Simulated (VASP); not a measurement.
Write the native input for VASP 6.6.1 that does the following.

| Item | Value |
| --- | --- |
| Task | electric field gradients |
| Functional | PBE |
| Potentials or basis | VASP PAW PBE potentials, release 64 (Cr_pv, O) |
| Cutoff | 520 eV |
| k mesh | 6 × 6 × 8 |
| Occupations | gaussian, width 0.05 eV |
| Spin | collinear spin, ferromagnetic start |
| Starting moments | [2.29, 2.29, 0.0, 0.0, 0.0, 0.0] μB |
| Hubbard terms | Cr d U = 3.7 eV |
| Dipole correction | no |
| Further INCAR settings | ALGO = Normal; EDIFF = 1e-08; NBANDS = 37 |

The structure of CrO2 lies in POSCAR:

```
CrO2
1.0
    4.4786656976      0.0000000000      0.0000000000
    0.0000000000      4.4786656976      0.0000000000
    0.0000000000      0.0000000000      2.9726996706
Cr O
2 4
Direct
    0.0000000000      0.0000000000      0.0000000000
    0.5000000000      0.5000000000      0.5000000000
    0.3031768207      0.3031768207      0.0000000000
    0.1968231793      0.8031768207      0.5000000000
    0.6968231793      0.6968231793      0.0000000000
    0.8031768207      0.1968231793      0.5000000000
```

The input as run:

INCAR

```
SYSTEM = CrO2
PREC = Accurate ; ENCUT = 520
EDIFF = 1E-8 ; ISMEAR = 0
SIGMA = 0.05 ; LREAL = .False.
LASPH = .True. ; NELM = 150
ALGO = Normal ; ISIF = 2
LWAVE = .False. ; LCHARG = .False.
ISPIN = 2 ; MAGMOM = 2.29 2.29 0 0 0 0
LORBIT = 11 ; LMAXMIX = 4
LDAU = .True. ; LDAUTYPE = 2
LDAUL = 2 -1 ; LDAUU = 3.7 0
LDAUJ = 0 0 ; LDAUPRINT = 1
GGA = PE ; LEFG = .True.
NBANDS = 37
```

KPOINTS

```
Automatic mesh
0
Gamma
  6 6 8
  0 0 0
```

Potentials or basis: VASP PAW PBE potentials, release 64 (Cr_pv, O).

Run with:

```bash
$ cat potpaw_PBE.64/Cr_pv/POTCAR potpaw_PBE.64/O/POTCAR > POTCAR
$ mpirun -np 1 vasp_std > vasp.out
```

It gave:

The pressure is 1.3 GPa and the largest force is 0.185 eV/Å. The band gap on the k mesh is zero (filled and empty bands overlap). The net moment is 4.00 μB per cell, the site moments are Cr +2.45; O -0.22 μB and the largest electric field gradient by atom is Cr -58.1; O +20.6 V/Å². The valence electrons inside the program's atomic spheres are Cr 10.71; O 5.02.

Caveat: without QUAD_EFG the Cq values of the log hold for a quadrupole moment of 1 mb, not for the nuclei; the run started ferromagnetic, and an antiferromagnetic order may lie lower in energy.

It took 4.1 min on 1 thread of Intel Xeon 8481C, on a shared host, peak memory 0.3 GiB.
